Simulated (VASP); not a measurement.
# Zr2Cl (P-6m2) in VASP: relaxation of cell and atoms with PBE

Aim: the relaxation of cell and atoms of Zr2Cl with PBE.

All numbers are computed with VASP 6.6.1; they aren't measurements. Logs are shortened: lines on timing, memory, paths and dates and some standing lists are left out, and cuts for length are marked.

## (1) The cell of the first run

Symmetry: P-6m2, No. 187, hexagonal system. Conventional cell: a = 5.008 Å, b = 5.008 Å, c = 3.064 Å, α = 90.00°, β = 90.00°, γ = 120.00°. Zr (site symmetry -6m2) has 3 Cl at 2.89 Å and 8 Zr at 3.06 to 3.27 Å within 3.8 Å. Within 4.0 Å of Zr (site symmetry -6m2) lie 8 Zr at 3.06 to 3.27 Å and 6 Cl at 3.27 Å. Cl (site symmetry -6m2) has 9 Zr at 2.89 to 3.27 Å and 2 Cl at 3.06 Å within 3.8 Å.

The cell was generated, and may not be a known phase.

## (2) Relaxation of cell and atoms, PBE

File INCAR:

```
PREC = Accurate ; ENCUT = 500
EDIFF = 1E-7 ; ISMEAR = 0
SIGMA = 0.2 ; LREAL = False
LASPH = True ; NELM = 120
ALGO = Normal ; ISIF = 3
LWAVE = False ; LCHARG = False
GGA = PE ; IBRION = 2
NSW = 36 ; EDIFFG = -0.08
GGA_COMPAT = False ; NELMIN = 4
```

File KPOINTS:

```
regular mesh
0
Gamma
  5 5 6
```

File POSCAR:

```
Zr2Cl
1.0
    5.0078126200      0.0000000000      0.0000000000
   -2.5039063100      4.3368929500      0.0000000000
    0.0000000000      0.0000000000      3.0637179900
Zr Cl
2 1
Direct
    0.0000000000      0.0000000000      0.5000000000
    0.3333333300      0.6666666700      0.0000000000
    0.6666666700      0.3333333300      0.5000000000
```

Potentials or basis: VASP PAW PBE potentials, release 64 (Zr_sv, Cl).

On the command line:

```
cat potpaw_PBE.64/Zr_sv/POTCAR potpaw_PBE.64/Cl/POTCAR > POTCAR
mpirun -np 1 vasp_std > vasp.out
```

OUTCAR:

```text
PREC = Accurate
   ENCUT = 500
   EDIFF = 1E-7
   ISMEAR = 0
   LREAL = False
   LASPH = True
   NELM = 120
   ISIF = 3
   GGA = PE
   IBRION = 2
   NSW = 36
   EDIFFG = -0.08
   NELMIN = 4

 ion  position               nearest neighbor table
   1  0.000  0.000  0.500-   3 2.89   3 2.89   3 2.89   2 3.27   2 3.27   2 3.27   2 3.27   2 3.27
                             2 3.27
   2  0.333  0.667  0.000-   1 3.27   1 3.27   3 3.27   3 3.27   3 3.27   3 3.27   1 3.27   1 3.27
                             1 3.27   1 3.27   3 3.27   3 3.27
   3  0.667  0.333  0.500-   1 2.89   1 2.89   1 2.89   2 3.27   2 3.27   2 3.27   2 3.27   2 3.27
                             2 3.27

  LATTYP: Found a hexagonal cell.
 ALAT       =     5.0078126200
 C/A-ratio  =     0.6117876651

  Lattice vectors:

 A1 = (   5.0078126200,   0.0000000000,   0.0000000000)
 A2 = (  -2.5039063100,   4.3368929500,   0.0000000000)
 A3 = (   0.0000000000,   0.0000000000,   3.0637179900)

Analysis of symmetry for initial positions (statically):
=====================================================================
 Subroutine PRICEL returns:
 Original cell was already a primitive cell.

 Routine SETGRP: Setting up the symmetry group for a
 hexagonal supercell.

 Subroutine GETGRP returns: Found 12 space group operations
 (whereof 12 operations were pure point group operations)
 out of a pool of 24 trial point group operations.

The static configuration has the point symmetry D_3h.

Analysis of symmetry for dynamics (positions and initial velocities):
=====================================================================
 Subroutine PRICEL returns:
 Original cell was already a primitive cell.

 Routine SETGRP: Setting up the symmetry group for a
 hexagonal supercell.

 Subroutine GETGRP returns: Found 12 space group operations
 (whereof 12 operations were pure point group operations)
 out of a pool of 24 trial point group operations.

The dynamic configuration has the point symmetry D_3h.

 Subroutine INISYM returns: Found 12 space group operations
 (whereof 12 operations are pure point group operations),
 and found     1 'primitive' translations

----------------------------------------------------------------------------------------

                                     Primitive cell

  volume of cell :      66.5389

  direct lattice vectors                    reciprocal lattice vectors
     5.007812620  0.000000000  0.000000000     0.199687983  0.115289910  0.000000000
    -2.503906310  4.336892950  0.000000000     0.000000000  0.230579821  0.000000000
[... 75 lines left out ...]
   ICHARG =      2    charge: 1-file 2-atom 10-const
   ISPIN  =      1    spin polarized calculation?
   LNONCOLLINEAR =      F non collinear calculations
   LSORBIT =      F    spin-orbit coupling
   LASPH  =      T    aspherical Exc in radial PAW
   ENCUT  =  500.0 eV  36.75 Ry    6.06 a.u.   9.13  9.13  5.59*2*pi/ulx,y,z
   NELM   =    120;   NELMIN=  4; NELMDL= -5     # of ELM steps
   EDIFF  = 0.1E-06   stopping-criterion for ELM
   LREAL  =      F    real-space projection
   EDIFFG = -.8E-01   stopping-criterion for IOM
   NSW    =     36    number of steps for IOM
   IBRION =      2    ionic relax: 0-MD 1-quasi-New 2-CG
   NFREE  =      1    steps in history (QN), initial steepest desc. (CG)
   ISIF   =      3    stress and relaxation
   ISYM   =      2    0-nonsym 1-usesym 2-fastsym
   POTIM  = 0.5000    time-step for ionic-motion
   TEBEG  =    0.0;   TEEND  =   0.0 temperature during run
   PSTRESS=    0.0 pullay stress
   NELECT =      31.0000    total number of electrons
   NUPDOWN=      -1.0000    fix difference up-down
   EMIN   =  10.00;   EMAX   =-10.00  energy-range for DOS
   EFERMI =   0.00;   METHOD = LEGACY
   ISMEAR =     0;   SIGMA  =   0.20  broadening in eV -4-tet -1-fermi 0-gaus
   EFERMI_NEDOS =   21; number of points for ismear=-14 and -15
   IALGO  =     38    algorithm
   IMIX   =      4    mixing-type and parameters
     AMIX     =   0.40;   BMIX     =  1.00
     AMIX_MAG =   1.60;   BMIX_MAG =  1.00
  volume/ion in A,a.u.               =      22.18       149.68
  Fermi-wavevector in a.u.,A,eV,Ry     =   1.269122  2.398294 21.914522  1.610672
  Thomas-Fermi vector in A             =   2.402181
   LORBIT       =      0    0 simple, 1 ext, 2 COOP (PROOUT), +10 PAW based schemes
   GGA     = PE    functional components
   LHFCALC =     F    Hartree Fock is set to
   AEXX    =    0.0000 exact exchange contribution
   IVDW    =     0    specifies the selected vdW correction
   LEPSILON=     F    determine dielectric tensor
   LRPA    =     F    only Hartree local field effects (RPA)
 conjugate gradient relaxation of ions
 non-spin polarized calculation
 Gauss-broadening in eV      SIGMA  =   0.20
  energy-cutoff  :      500.00
  volume of cell :       66.54
 maximum number of plane-waves:      1704
 NGX is ok and might be reduce to    40

--------------------------------------- Ionic step        1  -------------------------------------------

 number of electron      31.0000001 magnetization

 Free energy of the ion-electron system (eV)
  ---------------------------------------------------
  ext. energy  EPLUGINS =         0.00000000
  ---------------------------------------------------
  free energy    TOTEN  =       -18.79481091 eV

  energy without entropy =      -18.68436221  energy(sigma->0) =      -18.73958656

------------------------ aborting loop because EDIFF is reached ----------------------------------------

  FORCE on cell =-STRESS in cart. coord.  units (eV):
  Direction    XX          YY          ZZ          XY          YZ          ZX
  --------------------------------------------------------------------------------------
  -------------------------------------------------------------------------------------
  Total       -1.4032264     -1.4032264     -0.3350893      0.0000000      0.0000000      0.0000000
  in kB      -33.7880232    -33.7880232     -8.0685511      0.0000000      0.0000000      0.0000000
  external PRESSURE =     -25.2148658 kB  Pullay stress =       0.0000000 kB
[... 98 lines left out ...]
--------------------------------------- Ionic step        4  -------------------------------------------

 number of electron      31.0000001 magnetization

 Free energy of the ion-electron system (eV)
  ---------------------------------------------------
  ext. energy  EPLUGINS =         0.00000000
  ---------------------------------------------------
  free energy    TOTEN  =       -18.82812048 eV

  energy without entropy =      -18.72659031  energy(sigma->0) =      -18.77735540

 E-fermi :   8.5961     XC(G=0): -10.8837

 val. band max:        8.5846334653   @ k =   0.4000   0.2000   0.5000
 cond. band min:       8.6292030602   @ k =   0.2000  -0.0000   0.0000
 fundamental gap:      0.0445695949
 Fermi energy:         8.5961095214

 k-point     1 :       0.0000    0.0000    0.0000
  band No.  band energies     occupation
      1     -40.2517      2.00000
      2     -39.9676      2.00000
      3     -18.4567      2.00000
      4     -18.4567      2.00000
      5     -17.9435      2.00000
      6     -17.9435      2.00000
[... 459 lines left out ...]
  FREE ENERGIE OF THE ION-ELECTRON SYSTEM (eV)
  ---------------------------------------------------
  free  energy   TOTEN  =       -18.8281204765 eV

  energy  without entropy=      -18.7265903148  energy(sigma->0) =      -18.77735540

 reached required accuracy - stopping structural energy minimisation
```

OSZICAR:

```text
N       E                     dE             d eps       ncg     rms          rms(c)
DAV:   1     0.271504564348E+03    0.27150E+03   -0.16029E+04   760   0.151E+03
DAV:   2     0.592569364884E+01   -0.26558E+03   -0.25876E+03   820   0.414E+02
DAV:   3    -0.180848715324E+02   -0.24011E+02   -0.23219E+02  1424   0.918E+01
DAV:   4    -0.191879895086E+02   -0.11031E+01   -0.10578E+01  1020   0.187E+01
[... 41 lines left out ...]
DAV:   5    -0.188281163390E+02   -0.14185E-04   -0.15074E-04  1032   0.918E-02    0.477E-02
DAV:   6    -0.188281213433E+02   -0.50042E-05   -0.39421E-05  1053   0.441E-02    0.144E-02
DAV:   7    -0.188281209136E+02    0.42970E-06   -0.27794E-06  1048   0.131E-02    0.421E-03
DAV:   8    -0.188281204593E+02    0.45423E-06   -0.30076E-07   695   0.523E-03    0.485E-04
DAV:   9    -0.188281204765E+02   -0.17167E-07   -0.25953E-08   482   0.155E-03
   4 F= -.18828120E+02 E0= -.18777355E+02  d E =-.356825E-02
```

CONTCAR:

```text
Zr2Cl
   1.00000000000000
     4.8922334836774546    0.0000000000000000   -0.0000000000000000
    -2.4461167418387273    4.2367984815426531   -0.0000000000000000
     0.0000000000000000    0.0000000000000000    3.0761737626445140
  Zr              Cl
     2     1
Direct
     1.0000000000000000    0.0000000000000000    0.5000000000000000
     0.3333333300000021    0.6666666699999979    0.0000000000000000
     0.6666666699999979    0.3333333300000021    0.5000000000000000

  0.00000000E+00  0.00000000E+00  0.00000000E+00
  0.00000000E+00  0.00000000E+00  0.00000000E+00
  0.00000000E+00  0.00000000E+00  0.00000000E+00
```

It took 91 s on 1 thread of Intel Xeon (Emerald Rapids), shared host; peak memory 0.2 GiB.

What came out:

```yaml
Free_energy: -18.8281 eV
Relaxed_volume: 21.25 Å³/atom
Relaxed_cell: a = 4.892 Å, b = 4.892 Å, c = 3.076 Å, α = 90.00°, β = 90.00°, γ = 120.00°
Space_group_after_relaxing_to_0.1_Å: P-6m2 (No. 187)
Energy_gained_by_relaxing: 11.1 meV/atom
Ionic_steps: 4
Pressure_after_relaxing: 0.1 GPa
Band_gap_on_the_k_mesh: zero (an odd number of electrons rules out a gap without spin polarisation)
```

The path:
```csv
step,energy change (eV),largest force (eV/Å),pressure (GPa),volume (Å³)
1,0.0000,0.0000,-2.52,66.54
2,-0.0292,0.0000,0.80,63.23
3,-0.0297,0.0000,0.39,63.59
4,-0.0333,0.0000,0.13,63.76
```

Final structure:
```yaml
crystal:
  lattice:
    - [4.89223, 0.00000, 0.00000]
    - [-2.44612, 4.23680, 0.00000]
    - [0.00000, 0.00000, 3.07617]
  atoms:
    - { symbol: Zr, position: [0.00000, 0.00000, 0.50000] }
    - { symbol: Zr, position: [0.33333, 0.66667, 0.00000] }
    - { symbol: Cl, position: [0.66667, 0.33333, 0.50000] }
```

The gap in the log of VASP goes by the Fermi energy; the results here count the filled bands.